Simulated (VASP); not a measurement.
# W32Se63 (a cell with a defect) in VASP: single point with PBE

Aim: the single point of W32Se63 (a cell with a defect) with PBE.

Program: VASP 6.6.1. These are calculated values, not measurements. Logs are shortened: lines on timing, memory, paths and dates and some standing lists are left out, and cuts for length are marked.

## Step 1: The cell of the first run

The cell holds a defect, 95 atoms: a = 13.000 Å, b = 13.000 Å, c = 12.826 Å, α = 90.00°, β = 90.00°, γ = 120.00°.

## Step 2: Single point, PBE

The input, INCAR:

```
PREC     = Accurate       # precision mode
ENCUT    = 400            # plane-wave cutoff, eV
EDIFF    = 1E-6           # SCF threshold, eV
ISMEAR   = -1             # smearing method
SIGMA    = 0.01           # smearing width, eV
LREAL    = Auto         
LASPH    = True           # aspherical terms in the spheres
NELM     = 120            # most SCF steps
ALGO     = Normal         # electronic algorithm
ISIF     = 2              # what is computed and relaxed
LWAVE    = False          # write WAVECAR
LCHARG   = False          # write CHGCAR
GGA      = PE             # functional
NBANDS   = 466            # bands
NELECT   = 824.0        
GGA_COMPAT= False
```

The input, KPOINTS:

```
regular mesh
0
Gamma
  1 1 1
```

The input, POSCAR:

```
W32Se63
1.0
   12.9997095300      0.0000001100      0.0000000000
   -6.4998548600     11.2580786300      0.0000000000
    0.0000000000      0.0000000000     12.8261208300
W Se
32 63
Direct
    0.1670011073      0.0826993675      0.7502794592
    0.0930107838      0.1749873184      0.2516803048
    0.1666233909      0.3326033780      0.7497442233
    0.0794601506      0.4208335318      0.2490813896
    0.1668781896      0.5828857834      0.7497923283
    0.0827185664      0.6700596291      0.2514664444
    0.1669115795      0.8327401406      0.7501473850
    0.0888102218      0.9264236228      0.2495092665
    0.4177420484      0.0816106357      0.7512101381
    0.3426833382      0.1773163990      0.2396419807
    0.4168675027      0.3325658025      0.7506576718
    0.3325259550      0.4076952306      0.2489905594
    0.4169589436      0.5826505721      0.7494559834
    0.3325454735      0.6654154061      0.2520510326
    0.4170003081      0.8322599497      0.7497637928
    0.3335416314      0.9172796090      0.2487911226
    0.6670272742      0.0822830393      0.7497515521
    0.5828032708      0.1667216048      0.2476979628
    0.6666910158      0.3323747373      0.7501013071
    0.5731944326      0.4109121182      0.2448674109
    0.6667538853      0.5827082171      0.7496170610
    0.5821978957      0.6641573737      0.2518530772
    0.6667609964      0.8324504771      0.7492615365
    0.5839934662      0.9154492764      0.2514994239
    0.9166386554      0.0823800339      0.7496529253
    0.8351074563      0.1669508599      0.2518529993
    0.9164161197      0.3324193250      0.7497489792
    0.8299733962      0.4169885522      0.2507296666
    0.9165477987      0.5827453436      0.7496136305
    0.8331084594      0.6676121348      0.2525797194
    0.9167167193      0.8326426033      0.7496634507
    0.8356257625      0.9175137470      0.2525579669
    0.0831255834      0.1660299286      0.8812252863
    0.2395849851      0.1772530677      0.3946605577
    0.0835456125      0.1658195019      0.6186062103
    0.1710713672      0.0889701533      0.1155898981
    0.0831890611      0.4160320020      0.8811815474
    0.1621071647      0.3425088871      0.3813964538
    0.0831911097      0.4160993314      0.6186924406
    0.1662156817      0.3370846933      0.1193951016
    0.0831525079      0.6658527833      0.8812251303
    0.1654745962      0.5864447388      0.3823022615
    0.0835370353      0.6664232182      0.6184814649
    0.1666922018      0.5872882220      0.1193021663
    0.0832043453      0.9159400400      0.8814180959
    0.1682622237      0.8410133996      0.3807855130
    0.0838944789      0.9163873632      0.6183732482
    0.1657981023      0.8364597807      0.1188434150
    0.3337936418      0.1654786775      0.8816424818
    0.4163891036      0.0867358442      0.3768697538
    0.3351127280      0.1651683226      0.6208925602
    0.4188255742      0.0805834622      0.1127971597
    0.3331788630      0.4162758244      0.8810324766
    0.3335881522      0.4153854416      0.6183682584
    0.4148886487      0.3347671551      0.1069876090
    0.3336486827      0.6656742424      0.8812587336
    0.4145708098      0.5741963764      0.3815247077
    0.3334280375      0.6657829644      0.6181173642
    0.4135316024      0.5783925631      0.1219445864
    0.3335194667      0.9147404545      0.8819262776
    0.4163318881      0.8335802460      0.3817972764
    0.3336254568      0.9158030693      0.6186975084
    0.4172893093      0.8311982232      0.1200399576
    0.5846201196      0.1657713538      0.8819529420
    0.6662019708      0.0838238884      0.3812918235
    0.5834898032      0.1656803081      0.6187128677
    0.6688817363      0.0820286442      0.1199057782
    0.5838673600      0.4163328477      0.8813598554
    0.6575119424      0.3317789874      0.3795960653
    0.5829281479      0.4154084449      0.6185354173
    0.6646912277      0.3344197576      0.1168836642
    0.5834272755      0.6661331993      0.8811387441
    0.6600777297      0.5754534269      0.3807917503
    0.5833240322      0.6655697817      0.6178726292
    0.6663518485      0.5821370717      0.1197273923
    0.5837138609      0.9155253107      0.8812117982
    0.6670962057      0.8319562542      0.3831992592
    0.5833695148      0.9158021786      0.6180074323
    0.6678700582      0.8320226954      0.1211042700
    0.8336245148      0.1657430162      0.8813107369
    0.9242551863      0.0860182212      0.3822011398
    0.8335194033      0.1659038784      0.6181422353
    0.9212190530      0.0851376092      0.1220464099
    0.8335045320      0.4161189544      0.8812204524
    0.9132167447      0.3340058302      0.3822862785
    0.8328964194      0.4157632099      0.6184436514
    0.9127949486      0.3327831527      0.1190307670
    0.8332770530      0.6661435894      0.8811734389
    0.9154518529      0.5836456748      0.3828548838
    0.8332256298      0.6661384375      0.6180849304
    0.9154457911      0.5848465014      0.1201928487
    0.8331770586      0.9157671790      0.8811474763
    0.9224469930      0.8385702578      0.3825650846
    0.8336849676      0.9158822075      0.6179825611
    0.9195605032      0.8351894855      0.1211953342
```

Potentials or basis: VASP PAW PBE potentials, release 64 (W_sv, Se).

Run with:

```
> cat potpaw_PBE.64/W_sv/POTCAR potpaw_PBE.64/Se/POTCAR > POTCAR
> mpirun -np 1 vasp_gam > vasp.out
```

OUTCAR:

```text
PREC = Accurate
   ENCUT = 400
   EDIFF = 1E-6
   ISMEAR = -1
   LREAL = Auto
   LASPH = True
   NELM = 120
   ISIF = 2
   GGA = PE
   NELECT = 824.0

 ion  position               nearest neighbor table
   1  0.167  0.083  0.750-  51 2.52  45 2.52  33 2.52  49 2.52  47 2.52  35 2.52  11 3.25   7 3.25
                             3 3.25  31 3.25  25 3.25   9 3.27
   2  0.093  0.175  0.252-  40 2.49  38 2.52  81 2.53  36 2.54  83 2.55  34 2.63  12 3.07   8 3.20
                            10 3.23   4 3.29  26 3.30  32 3.35
   3  0.167  0.333  0.750-  53 2.52  35 2.52  39 2.52  33 2.52  37 2.52  54 2.52   1 3.25  25 3.25
                            27 3.25   5 3.25  13 3.25  11 3.25
   4  0.079  0.421  0.249-  38 2.48  44 2.51  87 2.51  42 2.53  85 2.53  40 2.54  28 3.22   6 3.22
                            14 3.24  26 3.24   2 3.29  12 3.38
   5  0.167  0.583  0.750-  39 2.52  41 2.52  43 2.52  58 2.52  56 2.52  37 2.52  15 3.25   7 3.25
                             3 3.25  13 3.25  29 3.25  27 3.26
   6  0.083  0.670  0.251-  42 2.51  91 2.53  89 2.53  44 2.53  48 2.53  46 2.54   4 3.22  30 3.23
                            16 3.24  14 3.28  28 3.29   8 3.29
   7  0.167  0.833  0.750-  41 2.52  43 2.52  62 2.52  45 2.52  60 2.52  47 2.53   5 3.25   9 3.25
                             1 3.25  31 3.25  29 3.25  15 3.25
   8  0.089  0.926  0.250-  46 2.51  36 2.51  95 2.52  48 2.52  93 2.53   2 3.20  32 3.24  16 3.24
                            10 3.28   6 3.29  30 3.34
   9  0.418  0.082  0.751-  51 2.51  60 2.52  64 2.52  49 2.52  66 2.52  62 2.52  17 3.24  15 3.24
[... 33 lines left out ...]
  26  0.835  0.167  0.252-  85 2.52  83 2.52  67 2.52  65 2.52  87 2.53  81 2.54   4 3.24  32 3.25
                            24 3.27  18 3.28  28 3.28   2 3.30
  27  0.916  0.332  0.750-  39 2.52  84 2.52  82 2.52  86 2.52  37 2.52  80 2.52  19 3.25  17 3.25
                             3 3.25  25 3.25  29 3.25   5 3.26
  28  0.830  0.417  0.251-  85 2.52  91 2.52  87 2.53  89 2.53  71 2.53  69 2.55   4 3.22  18 3.23
                            30 3.24  26 3.28   6 3.29  20 3.30
  29  0.917  0.583  0.750-  43 2.52  86 2.52  41 2.52  88 2.52  84 2.52  90 2.52  21 3.25  31 3.25
                            19 3.25   7 3.25  27 3.25   5 3.25
  30  0.833  0.668  0.253-  89 2.51  91 2.52  95 2.53  75 2.54  93 2.55  73 2.55   6 3.23  32 3.23
                            28 3.24  22 3.24   8 3.34  20 3.36
  31  0.917  0.833  0.750-  94 2.52  88 2.52  90 2.52  92 2.52  45 2.52  47 2.53  25 3.25  29 3.25
                            23 3.25  21 3.25   7 3.25   1 3.25
  32  0.836  0.918  0.253-  93 2.50  95 2.52  83 2.52  81 2.52  77 2.53  79 2.53  30 3.23   8 3.24
                            26 3.25  24 3.26  22 3.29   2 3.35
  33  0.083  0.166  0.881-   3 2.52  25 2.52   1 2.52
  34  0.240  0.177  0.395-  10 2.40   2 2.63
  35  0.084  0.166  0.619-   3 2.52  25 2.52   1 2.52
  36  0.171  0.089  0.116-  10 2.50   8 2.51   2 2.54
  37  0.083  0.416  0.881-  27 2.52   5 2.52   3 2.52
  38  0.162  0.343  0.381-   4 2.48   2 2.52  12 2.58
  39  0.083  0.416  0.619-  27 2.52   5 2.52   3 2.52
  40  0.166  0.337  0.119-   2 2.49  12 2.51   4 2.54
[... 53 lines left out ...]
  94  0.834  0.916  0.618-  31 2.52  25 2.52  23 2.52
  95  0.920  0.835  0.121-  32 2.52   8 2.52  30 2.53

  LATTYP: Found a hexagonal cell.
 ALAT       =    12.9997095300
 C/A-ratio  =     0.9866467247

  Lattice vectors:

 A1 = (  12.9997095300,   0.0000001100,   0.0000000000)
 A2 = (  -6.4998548600,  11.2580786300,   0.0000000000)
 A3 = (   0.0000000000,   0.0000000000,  12.8261208300)

Analysis of symmetry for initial positions (statically):
[... 277 lines left out ...]
   ISTART =      0    job   : 0-new  1-cont  2-samecut
   ICHARG =      2    charge: 1-file 2-atom 10-const
   ISPIN  =      1    spin polarized calculation?
   LNONCOLLINEAR =      F non collinear calculations
   LSORBIT =      F    spin-orbit coupling
   LASPH  =      T    aspherical Exc in radial PAW
   ENCUT  =  400.0 eV  29.40 Ry    5.42 a.u.  21.20 21.20 20.92*2*pi/ulx,y,z
   NELM   =    120;   NELMIN=  2; NELMDL= -5     # of ELM steps
   EDIFF  = 0.1E-05   stopping-criterion for ELM
   LREAL  =      T    real-space projection
   EDIFFG = 0.1E-04   stopping-criterion for IOM
   NSW    =      0    number of steps for IOM
   IBRION =     -1    ionic relax: 0-MD 1-quasi-New 2-CG
   NFREE  =      0    steps in history (QN), initial steepest desc. (CG)
   ISIF   =      2    stress and relaxation
   ISYM   =      2    0-nonsym 1-usesym 2-fastsym
   POTIM  = 0.5000    time-step for ionic-motion
   TEBEG  =    0.0;   TEEND  =   0.0 temperature during run
   PSTRESS=    0.0 pullay stress
   NELECT =     824.0000    total number of electrons
   NUPDOWN=      -1.0000    fix difference up-down
   EMIN   =  10.00;   EMAX   =-10.00  energy-range for DOS
   EFERMI =   0.00;   METHOD = LEGACY
   ISMEAR =    -1;   SIGMA  =   0.01  broadening in eV -4-tet -1-fermi 0-gaus
   EFERMI_NEDOS =   21; number of points for ismear=-14 and -15
   IALGO  =     38    algorithm
   IMIX   =      4    mixing-type and parameters
     AMIX     =   0.40;   BMIX     =  1.00
     AMIX_MAG =   1.60;   BMIX_MAG =  1.00
  volume/ion in A,a.u.               =      19.76       133.34
  Fermi-wavevector in a.u.,A,eV,Ry     =   1.244188  2.351175 21.061884  1.548005
  Thomas-Fermi vector in A             =   2.378466
   LORBIT       =      0    0 simple, 1 ext, 2 COOP (PROOUT), +10 PAW based schemes
   GGA     = PE    functional components
   LHFCALC =     F    Hartree Fock is set to
   AEXX    =    0.0000 exact exchange contribution
   IVDW    =     0    specifies the selected vdW correction
   LEPSILON=     F    determine dielectric tensor
   LRPA    =     F    only Hartree local field effects (RPA)
 non-spin polarized calculation
  energy-cutoff  :      400.00
  volume of cell :     1877.13
 maximum number of plane-waves:     17049
 NGX is ok and might be reduce to    90
   NGX = 43   NGY = 43   NGZ = 41

 number of electron     823.9999894 magnetization

 Free energy of the ion-electron system (eV)
  ---------------------------------------------------
  ext. energy  EPLUGINS =         0.00000000
  ---------------------------------------------------
  free energy    TOTEN  =      -694.38126409 eV

  energy without entropy =     -694.38123753  energy(sigma->0) =     -694.38125081

 E-fermi :   6.4219     XC(G=0): -10.8926

 val. band max:        6.3250860469   @ k =   0.0000   0.0000   0.0000
 cond. band min:       6.5188134250   @ k =   0.0000   0.0000   0.0000
 fundamental gap:      0.1937273781
 Fermi energy:         6.4219497357

 k-point     1 :       0.0000    0.0000    0.0000
  band No.  band energies     occupation
      1     -67.8144      2.00000
      2     -67.7904      2.00000
      3     -67.7756      2.00000
      4     -67.7644      2.00000
      5     -67.7613      2.00000
      6     -67.7590      2.00000
[... 416 lines left out ...]
    423       7.9376      0.00000
    424       7.9702      0.00000
 [bands above 424 left out]

------------------------ aborting loop because EDIFF is reached ----------------------------------------

  FORCE on cell =-STRESS in cart. coord.  units (eV):
  Direction    XX          YY          ZZ          XY          YZ          ZX
  --------------------------------------------------------------------------------------
  -------------------------------------------------------------------------------------
  Total       53.4645311     48.3646638     33.7381957     -3.5310092     -4.3657745     -0.1889661
  in kB       45.6334275     41.2805525     28.7964652     -3.0138121     -3.7263069     -0.1612877
  external PRESSURE =      38.5701484 kB  Pullay stress =       0.0000000 kB

 VOLUME and BASIS-vectors are now :
 -----------------------------------------------------------------------------
  energy-cutoff  :      400.00
  volume of cell :     1877.13
      direct lattice vectors                 reciprocal lattice vectors
    12.999709530  0.000000110  0.000000000     0.076924795  0.044412552  0.000000000
    -6.499854860 11.258078630  0.000000000    -0.000000001  0.088825103  0.000000000
     0.000000000  0.000000000 12.826120830     0.000000000  0.000000000  0.077965896

 POSITION                                       TOTAL-FORCE (eV/Angst)
 -----------------------------------------------------------------------------------
      1.63343      0.93104      9.62317         0.006525      0.014592     -0.008977
      0.07172      1.97002      3.22808        -0.112132      0.109857     -0.008852
      0.00418      3.74448      9.61631         0.000552      0.000298      0.003316
     -1.70240      4.73778      3.19475        -0.014577      0.037992     -0.003569
     -1.61931      6.56217      9.61693        -0.002864     -0.006866      0.005547
     -3.27997      7.54358      3.22534         0.012335      0.016720      0.016896
[... 87 lines left out ...]
      4.88456     10.31107      7.92632        -0.004504      0.008183     -0.036060
      6.52541      9.40263      1.55447         0.034454      0.062841      0.014903
 -----------------------------------------------------------------------------------
    total drift:                                0.006663     -0.036528      0.019317

  FREE ENERGIE OF THE ION-ELECTRON SYSTEM (eV)
  ---------------------------------------------------
  free  energy   TOTEN  =      -694.3812640862 eV

  energy  without entropy=     -694.3812375323  energy(sigma->0) =     -694.38125081
```

Run time: 44 min. Hardware: 1 thread of Intel Xeon 8259CL, shared host; peak memory 1.3 GiB.

What came out:

```yaml
Free_energy: -694.3813 eV
Largest_force: 1.930 eV/Å
```

Forces in eV/Å, atoms in the order of the input:
```
W    0.007  0.015 -0.009
W   -0.112  0.110 -0.009
W    0.001  0.000  0.003
W   -0.015  0.038 -0.004
W   -0.003 -0.007  0.006
W    0.012  0.017  0.017
W   -0.006  0.001  0.002
W   -0.001  0.108  0.158
W   -0.013  0.010 -0.004
W    0.187  0.457  0.043
W    0.000  0.001  0.012
W    0.190  0.100 -0.124
W   -0.001 -0.007  0.005
W   -0.027  0.037  0.006
W    0.001 -0.001  0.005
W    0.008 -0.025  0.027
W    0.004  0.001  0.003
W    0.042  0.051 -0.027
W    0.003  0.007 -0.001
W   -0.083 -0.036 -0.052
W    0.008 -0.003  0.003
W    0.008  0.033 -0.029
W   -0.002  0.001  0.004
W    0.002  0.005  0.001
W    0.006  0.008  0.012
W    0.010  0.017 -0.004
W    0.006  0.008  0.002
W    0.019  0.000 -0.015
W    0.002 -0.001  0.009
W    0.009  0.036 -0.004
W    0.011  0.001  0.004
W   -0.012 -0.005  0.004
Se   0.007 -0.006  0.047
Se  -0.610 -1.831  0.000
Se  -0.011  0.007 -0.040
Se   0.088  0.075  0.141
Se   0.005  0.002  0.046
Se   0.209  0.015 -0.018
Se   0.010 -0.003 -0.048
Se   0.000  0.118 -0.051
Se  -0.005  0.001  0.046
Se   0.008 -0.020  0.053
Se  -0.002 -0.005 -0.040
Se  -0.017  0.016 -0.040
Se   0.007  0.018  0.041
Se   0.040 -0.036  0.085
Se   0.006  0.003 -0.050
Se  -0.026  0.058  0.036
Se   0.003  0.000  0.051
Se   0.027  0.082  0.015
Se  -0.004  0.031 -0.058
Se  -0.051  0.026  0.014
Se  -0.004 -0.004  0.045
Se   0.001 -0.003 -0.049
Se   0.042  0.156 -0.251
Se   0.000 -0.003  0.037
Se   0.031 -0.008 -0.004
Se   0.002  0.000 -0.044
Se  -0.023  0.031 -0.056
Se  -0.011  0.013  0.045
Se   0.020  0.011  0.050
Se  -0.003  0.010 -0.041
Se  -0.023  0.023 -0.039
Se  -0.011  0.004  0.044
Se   0.006  0.011  0.031
Se  -0.009 -0.003 -0.040
Se   0.008  0.007 -0.046
Se   0.009 -0.001  0.036
Se  -0.007  0.015  0.032
Se   0.004  0.005 -0.047
Se   0.005  0.037 -0.049
Se  -0.003 -0.004  0.040
Se  -0.005 -0.040  0.025
Se  -0.008 -0.003 -0.040
Se   0.017  0.041 -0.054
Se   0.004  0.002  0.050
Se   0.004 -0.008  0.039
Se   0.006 -0.002 -0.039
Se   0.005  0.015 -0.055
Se   0.000  0.004  0.040
Se  -0.036  0.030  0.031
Se   0.003  0.002 -0.043
Se  -0.008 -0.019 -0.048
Se   0.001  0.006  0.047
Se   0.034  0.012  0.050
Se  -0.001  0.010 -0.041
Se   0.012  0.016 -0.052
Se   0.006 -0.004  0.050
Se  -0.021  0.009  0.034
Se   0.005 -0.002 -0.056
Se  -0.004  0.031 -0.024
Se   0.000  0.004  0.042
Se  -0.021 -0.001  0.101
Se  -0.005  0.008 -0.036
Se   0.034  0.063  0.015
```

Levels at points of the mesh, in eV from the Fermi level:
```csv
k point,band 409,band 410,band 411,band 412,band 413,band 414,band 415,band 416
"(0.00, 0.00, 0.00)",-0.58,-0.55,-0.46,-0.10,0.10,0.80,1.01,1.16
```

Caveat: the k points lie up to 0.56 Å⁻¹ apart; the cell carries a net charge on a neutralising background, which shifts energy and pressure; the cell is charged against a uniform background, so pressure and absolute levels hang on convention; spin-orbit coupling is left out, which moves the levels of the heavy elements.
